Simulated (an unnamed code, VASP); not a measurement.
Two plane-wave programs on ZrO2

The input POSCAR:

```
ZrO2
1.0
    0.0000000000      2.5701607216      2.5701607216
    2.5701607216      0.0000000000      2.5701607216
    2.5701607216      2.5701607216      0.0000000000
Zr O
1 2
Direct
    0.0000000000      0.0000000000      0.0000000000
    0.2500000000      0.2500000000      0.2500000000
    0.7500000000      0.7500000000      0.7500000000
```

File INCAR.step1:

```
ALGO     = Normal         # electronic algorithm
EDIFF    = 1E-5           # SCF threshold, eV
ENCUT    = 660            # plane-wave cutoff, eV
GGA      = PE             # functional
GGA_COMPAT= F            
ISMEAR   = 0              # smearing method
LASPH    = T              # aspherical terms in the spheres
LCHARG   = F              # write CHGCAR
LMAXMIX  = 4              # l up to which the mixer works
LREAL    = F              # projectors in reciprocal space
LSORBIT  = T              # spin-orbit coupling
LWAVE    = T              # write WAVECAR
MAGMOM   = 0 0 0 0 0 0 0 0 0 # initial moments
NBANDS   = 37             # bands
NELM     = 200            # most SCF steps
PREC     = Accurate       # precision mode
SIGMA    = 0.01           # smearing width, eV
```

The input INCAR.step2:

```
ALGO     = Normal         # electronic algorithm
EDIFF    = 1E-6           # SCF threshold, eV
ENCUT    = 660            # plane-wave cutoff, eV
GGA_COMPAT= F            
ISIF     = 2              # what is computed and relaxed
ISMEAR   = 0              # smearing method
ISTART   = 1            
LASPH    = T              # aspherical terms in the spheres
LCHARG   = T              # write CHGCAR
LMAXMIX  = 4              # l up to which the mixer works
LMIXTAU  = T            
LORBIT   = 11             # projections on sites
LORBMOM  = T            
LREAL    = F              # projectors in reciprocal space
LSORBIT  = T              # spin-orbit coupling
LVHAR    = T            
LWAVE    = F              # write WAVECAR
MAGMOM   = 0 0 0 0 0 0 0 0 0 # initial moments
METAGGA  = R2SCAN         # meta-GGA
NBANDS   = 37             # bands
NELM     = 200            # most SCF steps
PREC     = Accurate       # precision mode
SIGMA    = 0.01           # smearing width, eV
```

The input KPOINTS:

```
k-points
0
Gamma
  8 8 8
```

Input for the unnamed code:

```yaml
crystal:
  lattice:
    - [0.0, 2.5701607216, 2.5701607216]
    - [2.5701607216, 0.0, 2.5701607216]
    - [2.5701607216, 2.5701607216, 0.0]
  atoms:
    - { symbol: Zr, position: [0.0, 0.0, 0.0] }
    - { symbol: O, position: [0.25, 0.25, 0.25] }
    - { symbol: O, position: [0.75, 0.75, 0.75] }
kpoints:
  mp_grid: { grid: [8, 8, 8] }
  band_path:
    path:
      - [0.0, 0.0, 0.0]
      - [0.5, 0.0, 0.5]
      - [0.625, 0.25, 0.625]
      - [0.375, 0.375, 0.75]
      - [0.5, 0.5, 0.5]
      - [0.5, 0.25, 0.75]
      - [0.0, 0.5, 0.5]
    npoints: 1
hamiltonian:
  xc: r2scan
scf:
  occupations: { method: fixed }
  n_extra_bands: 8
magnetization:
  noncollinear: true
  spin_orbit: true
output:
  forces: true
  stress: true
  eigenvalues: true
```

Change from the starting cell: hydrostatic strain +1.0%.

Alike in both runs: task single point; functional r2SCAN; k mesh 8 × 8 × 8; non-collinear spin, spin-orbit coupling.

|  | VASP | unnamed code |
| --- | --- | --- |
| version | VASP 6.6.1 | unnamed code |
| potentials or method | VASP PAW PBE potentials, release 64 (Zr_sv, O) | plane waves, PAW |
| plane-wave cutoff (eV) | 660 | 500 |
| occupations | gaussian, width 0.01 eV | fixed |
| valence electrons in the cell | 24 | 24 |

```tsv
	VASP	unnamed code	unnamed code less VASP
pressure (GPa)	-7.2	-7.2	-0.01
```

VASP's potentials were made for PBE, not for r2SCAN.

Cost of the runs:

|  | unnamed code | VASP |
| --- | --- | --- |
| wall time | 4.9 s | not given |
| run on | 2 threads | 1 core |
| processor | AMD EPYC 7R13 (Zen 3) | virtual AMD Turin |
| GPUs | 1 NVIDIA H100 GPU | none |
| launch command | not recorded | `mpirun -np 1 vasp_ncl > vasp.out` |

Each run was timed once on a shared host, so it is rough. A time includes anything else that the run computed. The unnamed code was a development build.
